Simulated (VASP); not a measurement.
# H22SO10 in VASP: a series of runs

H22SO10 is run at these levels: PBE+D3(BJ); tasks: single point.

Program: VASP 6.6.1. These are calculated values, not measurements. Logs are shortened: lines on timing, memory, paths and dates and some standing lists are left out, and cuts for length are marked.

### 1 The cell of the first run

The cell holds a disordered packing, 33 atoms: a = 7.114 Å, b = 7.114 Å, c = 7.114 Å, α = 90.00°, β = 90.00°, γ = 90.00°.

### 2 Single point, PBE+D3(BJ)

File INCAR:

```
SYSTEM = H22SO10
ALGO = Normal
EDIFF = 1E-6
ENCUT = 520
GGA = PE
GGA_COMPAT = .FALSE.
ISIF = 2
ISMEAR = -1
IVDW = 12
LASPH = .TRUE.
LCHARG = .FALSE.
LREAL = Auto
LWAVE = .FALSE.
NBANDS = 66
NELM = 120
PREC = Accurate
SIGMA = 0.05
```

File KPOINTS:

```
k-points
0
G
  1 1 1
  0 0 0
```

File POSCAR:

```
H22SO10
1.0
    7.1137870000      0.0000000000      0.0000000000
    0.0000000000      7.1137870000      0.0000000000
    0.0000000000      0.0000000000      7.1137870000
O H S
10 22 1
Direct
    0.2001325033      0.6273732964      1.0213969015
    0.4605844960      0.3717007552      0.0188085474
   -0.0109224524      0.0718042303      0.3556895926
    0.7635876643      0.1587340189      0.6198386317
    0.5905715198      0.9821632275      0.3003182412
    0.1032502098      0.8951631529      0.8080646778
    0.9010952957      0.2232847287      1.0080284945
    0.7155682339      0.5698933634      0.2594679880
    0.4974706159      0.0068880331      0.8350123500
    0.2291184709      0.7967907951      0.4211399638
    0.1582279593      0.7312560806      0.9355214037
    0.3258742495      0.5834726286      0.9780866366
    0.5290009386      0.4715912917      0.0975570396
    0.3577841170      0.3164840330      0.0902894619
   -0.0752060752      0.0830359413      0.2452702056
    0.0775958009     -0.0335545610      0.3495887633
    0.6504692929      0.1888726778      0.5516189900
    0.8622973952      0.1339511571      0.5303223164
    0.5417508284      1.0154788160      0.1868343823
    0.4707900307      0.9700037406      0.3717710412
    0.0353679412      1.0084783253      0.7846734798
    0.2359783896      0.9376721569      0.7896075606
    0.9491428405      0.3571374853      0.9878282833
    0.8116070948      0.1964916858      0.9063386351
    0.7079632831      0.7104935810      0.2775596177
    0.8125770423      0.5525608231      0.1606176851
    0.5141284101      0.1311116006      0.8945446356
    0.6001444800      0.0039500761      0.7448494030
    0.2526642982      0.7269405171      0.2946531854
    0.1943409326      0.6866384951      0.5072825487
    0.3084433087      0.2418261891      0.7189841360
    0.1487674568      0.3085698236      0.4826121446
    0.3125198997      0.3775204402      0.5685438712
```

Potentials or basis: VASP PAW PBE potentials, release 64 (O, H, S).

Started as:

```sh
$ cat potpaw_PBE.64/O/POTCAR potpaw_PBE.64/H/POTCAR potpaw_PBE.64/S/POTCAR > POTCAR
$ mpirun -np 1 vasp_gam > vasp.out
```

OUTCAR:

```text
SYSTEM = H22SO10
   EDIFF = 1E-6
   ENCUT = 520
   GGA = PE
   ISIF = 2
   ISMEAR = -1
   IVDW = 12
   LASPH = .TRUE.
   LREAL = Auto
   NELM = 120
   PREC = Accurate
 IVDW          = 12

 ion  position               nearest neighbor table
   1  0.200  0.627  0.021-  12 1.00  11 1.00
   2  0.461  0.372  0.019-  14 0.97  13 1.03
   3  0.989  0.072  0.356-  15 0.91  16 0.98
   4  0.764  0.159  0.620-  17 0.96  18 0.96
   5  0.591  0.982  0.300-  19 0.91  20 1.00
   6  0.103  0.895  0.808-  21 0.95  22 1.00
   7  0.901  0.223  0.008-  24 0.98  23 1.02
   8  0.716  0.570  0.259-  26 0.99  25 1.01
   9  0.497  0.007  0.835-  28 0.97  27 0.99
  10  0.229  0.797  0.421-  30 1.03  29 1.04
  11  0.158  0.731  0.936-   1 1.00
  12  0.326  0.583  0.978-   1 1.00
  13  0.529  0.472  0.098-   2 1.03
  14  0.358  0.316  0.090-   2 0.97
  15  0.925  0.083  0.245-   3 0.91
  16  0.078  0.966  0.350-   3 0.98
[... 14 lines left out ...]
  31  0.308  0.242  0.719-  33 1.44
  32  0.149  0.309  0.483-  33 1.40
  33  0.313  0.378  0.569-  32 1.40  31 1.44

  LATTYP: Found a simple cubic cell.
 ALAT       =     7.1137870000

  Lattice vectors:

 A1 = (   7.1137870000,   0.0000000000,   0.0000000000)
 A2 = (   0.0000000000,   7.1137870000,   0.0000000000)
 A3 = (   0.0000000000,   0.0000000000,   7.1137870000)

Analysis of symmetry for initial positions (statically):
=====================================================================
 Subroutine PRICEL returns:
 Original cell was already a primitive cell.

 Routine SETGRP: Setting up the symmetry group for a
 simple cubic supercell.

 Subroutine GETGRP returns: Found  1 space group operations
 (whereof  1 operations were pure point group operations)
 out of a pool of 48 trial point group operations.

The static configuration has the point symmetry C_1 .

Analysis of symmetry for dynamics (positions and initial velocities):
=====================================================================
 Subroutine PRICEL returns:
 Original cell was already a primitive cell.

 Routine SETGRP: Setting up the symmetry group for a
 simple cubic supercell.

 Subroutine GETGRP returns: Found  1 space group operations
 (whereof  1 operations were pure point group operations)
 out of a pool of 48 trial point group operations.

The dynamic configuration has the point symmetry C_1 .

 Subroutine INISYM returns: Found  1 space group operations
 (whereof  1 operations are pure point group operations),
 and found     1 'primitive' translations

----------------------------------------------------------------------------------------

                                     Primitive cell

  volume of cell :     360.0001

  direct lattice vectors                    reciprocal lattice vectors
     7.113787000  0.000000000  0.000000000     0.140572103  0.000000000  0.000000000
     0.000000000  7.113787000  0.000000000     0.000000000  0.140572103  0.000000000
     0.000000000  0.000000000  7.113787000     0.000000000  0.000000000  0.140572103

  length of vectors
     7.113787000  7.113787000  7.113787000     0.140572103  0.140572103  0.140572103

  position of ions in fractional coordinates (direct lattice)
     0.200132503  0.627373296  0.021396901
     0.460584496  0.371700755  0.018808547
     0.989077548  0.071804230  0.355689593
     0.763587664  0.158734019  0.619838632
     0.590571520  0.982163228  0.300318241
     0.103250210  0.895163153  0.808064678
[... 25 lines left out ...]
     0.148767457  0.308569824  0.482612145
     0.312519900  0.377520440  0.568543871

  ion indices of the primitive-cell ions
   primitive index   ion index
                 1           1
                 2           2
                 3           3
                 4           4
                 5           5
                 6           6
[... 25 lines left out ...]
                32          32
                33          33

----------------------------------------------------------------------------------------

 KPOINTS: k-points

Automatic generation of k-mesh.
 Grid dimensions read from file:
 generate k-points for:    1    1    1

 Generating k-lattice:

  Cartesian coordinates                     Fractional coordinates (reciprocal lattice)
     0.140572103  0.000000000  0.000000000     1.000000000  0.000000000  0.000000000
     0.000000000  0.140572103  0.000000000     0.000000000  1.000000000  0.000000000
     0.000000000  0.000000000  0.140572103     0.000000000  0.000000000  1.000000000

  Length of vectors
     0.140572103  0.140572103  0.140572103

  Shift w.r.t. Gamma in fractional coordinates (k-lattice)
     0.000000000  0.000000000  0.000000000

 Subroutine IBZKPT returns following result:
 ===========================================

 Found      1 irreducible k-points:

 Following reciprocal coordinates:
            Coordinates               Weight
  0.000000  0.000000  0.000000      1.000000
   k-points           NKPTS =      1   k-points in BZ     NKDIM =      1   number of bands    NBANDS=     66
   number of dos      NEDOS =    301   number of ions     NIONS =     33
   total plane-waves  NPLWV = 157464
   dimension x,y,z NGX =    54 NGY =   54 NGZ =   54
   dimension x,y,z NGXF=   108 NGYF=  108 NGZF=  108
   ions per type =              10  22   1
   NGX,Y,Z   is equivalent  to a cutoff of  12.62, 12.62, 12.62 a.u.
   NGXF,Y,Z  is equivalent  to a cutoff of  25.24, 25.24, 25.24 a.u.
 SYSTEM =  H22SO10
   PREC   = accura    normal or accurate (medium, high low for compatibility)
   ISTART =      0    job   : 0-new  1-cont  2-samecut
   ICHARG =      2    charge: 1-file 2-atom 10-const
   ISPIN  =      1    spin polarized calculation?
   LNONCOLLINEAR =      F non collinear calculations
   LSORBIT =      F    spin-orbit coupling
   LASPH  =      T    aspherical Exc in radial PAW
   ENCUT  =  520.0 eV  38.22 Ry    6.18 a.u.  13.23 13.23 13.23*2*pi/ulx,y,z
   NELM   =    120;   NELMIN=  2; NELMDL= -5     # of ELM steps
   EDIFF  = 0.1E-05   stopping-criterion for ELM
   LREAL  =      T    real-space projection
   EDIFFG = 0.1E-04   stopping-criterion for IOM
   NSW    =      0    number of steps for IOM
   IBRION =     -1    ionic relax: 0-MD 1-quasi-New 2-CG
   NFREE  =      0    steps in history (QN), initial steepest desc. (CG)
   ISIF   =      2    stress and relaxation
   ISYM   =      2    0-nonsym 1-usesym 2-fastsym
   POTIM  = 0.5000    time-step for ionic-motion
   TEBEG  =    0.0;   TEEND  =   0.0 temperature during run
   PSTRESS=    0.0 pullay stress
   NELECT =      88.0000    total number of electrons
   NUPDOWN=      -1.0000    fix difference up-down
   EMIN   =  10.00;   EMAX   =-10.00  energy-range for DOS
   EFERMI =   0.00;   METHOD = LEGACY
   ISMEAR =    -1;   SIGMA  =   0.05  broadening in eV -4-tet -1-fermi 0-gaus
   EFERMI_NEDOS =   21; number of points for ismear=-14 and -15
   IALGO  =     38    algorithm
   IMIX   =      4    mixing-type and parameters
     AMIX     =   0.40;   BMIX     =  1.00
     AMIX_MAG =   1.60;   BMIX_MAG =  1.00
  volume/ion in A,a.u.               =      10.91        73.62
  Fermi-wavevector in a.u.,A,eV,Ry     =   1.023611  1.934344 14.255900  1.047779
  Thomas-Fermi vector in A             =   2.157354
   LORBIT       =      0    0 simple, 1 ext, 2 COOP (PROOUT), +10 PAW based schemes
   GGA     = PE    functional components
   LHFCALC =     F    Hartree Fock is set to
   AEXX    =    0.0000 exact exchange contribution
   IVDW    =    12    specifies the selected vdW correction
   LEPSILON=     F    determine dielectric tensor
   LRPA    =     F    only Hartree local field effects (RPA)
 non-spin polarized calculation
  energy-cutoff  :      520.00
  volume of cell :      360.00
 maximum number of plane-waves:      4886
 NGX is ok and might be reduce to    54
   NGX = 27   NGY = 27   NGZ = 27

 number of electron      87.9999999 magnetization

 Free energy of the ion-electron system (eV)
  ---------------------------------------------------
  ext. energy  EPLUGINS =         0.00000000
  ---------------------------------------------------
  free energy    TOTEN  =      -155.67297269 eV

  energy without entropy =     -155.67297269  energy(sigma->0) =     -155.67297269

 E-fermi :  -1.7505     XC(G=0):  -6.6863

 val. band max:       -3.0155383153   @ k =   0.0000   0.0000   0.0000
 cond. band min:       0.8822190158   @ k =   0.0000   0.0000   0.0000
 fundamental gap:      3.8977573311
 Fermi energy:        -1.7505233469

 k-point     1 :       0.0000    0.0000    0.0000
  band No.  band energies     occupation
      1     -22.6439      2.00000
      2     -22.4744      2.00000
      3     -22.3067      2.00000
      4     -22.2361      2.00000
      5     -22.1284      2.00000
      6     -21.8593      2.00000
[... 48 lines left out ...]
     55       5.5431      0.00000
     56       5.7307      0.00000
 [bands above 56 left out]

------------------------ aborting loop because EDIFF is reached ----------------------------------------

 Edisp (eV)   -1.20456

 E8    (eV) :    -0.2633

  FORCE on cell =-STRESS in cart. coord.  units (eV):
  Direction    XX          YY          ZZ          XY          YZ          ZX
  --------------------------------------------------------------------------------------
  -------------------------------------------------------------------------------------
  Total       0.37673    -5.51245     3.67376    -5.67631    -2.23380     1.78258
  in kB       1.67665   -24.53313    16.35005   -25.26238    -9.94149     7.93338
  external pressure =       -2.17 kB  Pullay stress =        0.00 kB

 VOLUME and BASIS-vectors are now :
 -----------------------------------------------------------------------------
  energy-cutoff  :      520.00
  volume of cell :      360.00
      direct lattice vectors                 reciprocal lattice vectors
     7.113787000  0.000000000  0.000000000     0.140572103  0.000000000  0.000000000
     0.000000000  7.113787000  0.000000000     0.000000000  0.140572103  0.000000000
     0.000000000  0.000000000  7.113787000     0.000000000  0.000000000  0.140572103

 POSITION                                       TOTAL-FORCE (eV/Angst)
 -----------------------------------------------------------------------------------
      1.42370      4.46300      0.15221         0.326097      0.060256      0.283654
      3.27650      2.64420      0.13380         1.016209      0.482443      0.149801
      7.03609      0.51080      2.53030         2.090592      0.217059      3.087058
      5.43200      1.12920      4.40940        -0.865960      0.315399      2.221008
      4.20120      6.98690      2.13640         0.089820     -1.113110      3.639350
      0.73450      6.36800      5.74840         1.499985      0.065947     -0.597936
[... 25 lines left out ...]
      1.05830      2.19510      3.43320         0.866051      0.102083      0.395589
      2.22320      2.68560      4.04450        -0.821298     -1.404614      0.793602
 -----------------------------------------------------------------------------------
    total drift:                               -0.010607     -0.003127     -0.001378

  FREE ENERGIE OF THE ION-ELECTRON SYSTEM (eV)
  ---------------------------------------------------
  free  energy   TOTEN  =      -156.8775355199 eV

  energy  without entropy=     -156.8775355199  energy(sigma->0) =     -156.87753552
```

Wall time 93 s (1 thread of Intel Xeon 8481C, shared host); peak memory 0.4 GiB.

Results:

```yaml
Free_energy: -156.8775 eV
Pressure: -0.2 GPa
Largest_force: 4.144 eV/Å
Band_gap_on_the_k_mesh: 3.90 eV
Dispersion_energy_per_atom: -0.037 eV
```

Forces on the atoms (eV/Å):
```
O    0.326  0.060  0.284
O    1.016  0.482  0.150
O    2.091  0.217  3.087
O   -0.866  0.315  2.221
O    0.090 -1.113  3.639
O    1.500  0.066 -0.598
O    0.539  1.576 -0.248
O    0.250  1.023 -0.821
O   -0.718  0.130  0.812
O    0.205 -2.516 -1.247
H   -0.064 -0.380  0.528
H   -1.050  0.030  0.008
H   -0.360 -1.478  0.004
H    0.108  0.476  0.340
H   -1.790  0.544 -3.367
H    0.087 -0.424  0.378
H   -0.114  0.298 -0.587
H    0.720 -0.546 -1.360
H   -0.982  1.013 -3.897
H    0.724 -0.369  0.102
H   -0.958  0.701  0.121
H   -0.315 -0.319  0.116
H   -0.545 -1.865 -0.010
H    0.315  0.469 -0.160
H   -0.085 -0.963 -0.133
H   -0.428  0.180  0.791
H   -0.126 -0.057 -0.036
H    0.554 -0.008 -0.449
H   -0.459  0.939  1.379
H    0.409  1.551 -0.781
H   -0.119  1.268 -1.456
H    0.866  0.102  0.396
S   -0.821 -1.405  0.794
```

Caveat: the k points lie up to 0.88 Å⁻¹ apart; the atoms stand as in a frame of molecular dynamics.

(Part 1 of 2 ends here.)
